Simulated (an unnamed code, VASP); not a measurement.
# One calculation of WC, two programs

The input INCAR:

```
ALGO     = Normal         # electronic algorithm
EDIFF    = 1E-6           # SCF threshold, eV
ENCUT    = 600            # plane-wave cutoff, eV
GGA      = RP             # functional
GGA_COMPAT= F            
ISIF     = 2              # what is computed and relaxed
ISMEAR   = 0              # smearing method
LASPH    = T              # aspherical terms in the spheres
LCHARG   = F              # write CHGCAR
LREAL    = F              # projectors in reciprocal space
LWAVE    = F              # write WAVECAR
NBANDS   = 16             # bands
NELM     = 120            # most SCF steps
PREC     = Accurate       # precision mode
SIGMA    = 0.15           # smearing width, eV
```

File KPOINTS:

```
k-points
0
Gamma
  18 18 18
```

The input POSCAR:

```
WC
1.0
    0.0000000000      2.2118699850      2.2118699850
    2.1926840000      0.0191859850      2.1926840000
    2.1926840000      2.1926840000      0.0191859850
W C
1 1
Direct
    0.0000000000      0.0000000000      0.0000000000
    0.5000000000      0.5000000000      0.5000000000
```

Input for the unnamed code:

```yaml
crystal:
  lattice:
    - [0.0, 2.211869985, 2.211869985]
    - [2.192684, 0.019185985, 2.192684]
    - [2.192684, 2.192684, 0.019185985]
  atoms:
    - { symbol: W, position: [0.0, 0.0, 0.0] }
    - { symbol: C, position: [0.5, 0.5, 0.5] }
basis:
  ecutwfc: 500
  ecutrho_ratio: 6
kpoints:
  mp_grid: { grid: [18, 18, 18] }
hamiltonian:
  xc: rpbe
scf:
  occupations: { method: gaussian, width: 0.15 }
  convergence: { dr2_threshold: 1.0e-09 }
output:
  forces: true
  eigenvalues: true
  stress: true
```

Alike in both runs: task single point; functional RPBE; k mesh 18 × 18 × 18; occupations gaussian, width 0.15 eV; no spin polarisation.

```csv
,VASP,unnamed code
version,VASP 6.6.1,unnamed code
potentials or method,"VASP PAW PBE potentials, release 64 (W_sv, C)","scalar-relativistic, plane waves, PAW"
plane-wave cutoff (eV),600,500
valence electrons in the cell,18,18
```

|  | VASP | unnamed code | unnamed code less VASP |
| --- | --- | --- | --- |
| gap on the k mesh at the Fermi level (eV) | none | none | - |
| pressure (GPa) | 3.7 | 2.9 | -0.78 |
| traceless stress, the component that is largest in VASP (GPa) | -2.46 | -2.45 | +0.005 |

VASP's potentials were made for PBE, not for RPBE. A gap of «none» marks a metal or a gap that the smearing closes. The unnamed code's warnings: stress scf threshold loose.

Spin-orbit coupling is off throughout.

Cost of the runs:

- unnamed code: 28 s of wall time on 1 thread of an Intel Xeon at 2.7 GHz, started by `dft run input.yaml --threads 1 --pin off --max-ram 2560MiB --backend cpu --events-out ev --progress --plain --runs-dir out`.

Each time is that of a single run on a host shared with other jobs, which can slow it. A run may also have computed things that aren't shown. The unnamed code was a development build.
